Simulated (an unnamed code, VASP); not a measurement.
**Ga3H5: VASP beside the unnamed code**

```xyz
8
Lattice="4.4783 0.0000 0.0000 -2.2391 3.8783 0.0000 0.0000 0.0000 5.5733" Properties=species:S:1:pos:R:3 pbc="T T T"
Ga    0.0000    2.5855    2.7867
Ga    2.2391    1.2928    2.7867
Ga    0.0000    0.0000    0.0000
H     0.0000    2.5855    5.1677
H     2.2391    1.2928    5.1677
H     2.2391    1.2928    0.4056
H     0.0000    2.5855    0.4056
H     0.0000    0.0000    2.7867
```

Alike in both runs: functional PBE; k mesh 6 × 6 × 4; occupations gaussian, width 0.1 eV; no spin polarisation.

The unnamed code relaxed the structure, and its values are those at the end. VASP's run is a single point on that final structure, the one shown.

|  | VASP | unnamed code |
| --- | --- | --- |
| version | VASP 6.6.1 | unnamed code |
| potentials or method | VASP PAW PBE potentials, release 64 (Ga_d, H) | scalar-relativistic, plane waves, PAW |
| plane-wave cutoff (eV) | 520 | 420 |
| valence electrons in the cell | 44 | 44 |

The unnamed code gave:

- gap on the k mesh at the Fermi level (eV): none
- pressure (GPa): 0.0
- rms of the force components (eV/Å): 0.002

**Question.** Estimate VASP's values.

**Answer.** gap on the k mesh at the Fermi level (eV): none; pressure (GPa): 0.0; rms of the force components (eV/Å): 0.003.

A gap of «none» marks a metal or a gap that the smearing closes. The functional is the same, so the differences come from potentials, cutoffs and numerics.

Run times:

|  | VASP | unnamed code |
| --- | --- | --- |
| wall time | not given | 75 s |
| run on | 1 core | 1 thread |
| processor | Intel Xeon 6975P-C (Granite Rapids) | Intel Xeon at 2.8 GHz (Skylake/Cascade Lake) |
| launch command | `mpirun -np 1 vasp_std > vasp.out` | `dft run input.yaml --threads 1 --pin off --max-ram 2560MiB --backend cpu --events-out ev --progress --plain --runs-dir out` |

Each run was timed once on a shared host, so it is rough. The unnamed code's time covers its whole relaxation, of 18 steps. The unnamed code was a development build. These times show the scale of the cost.
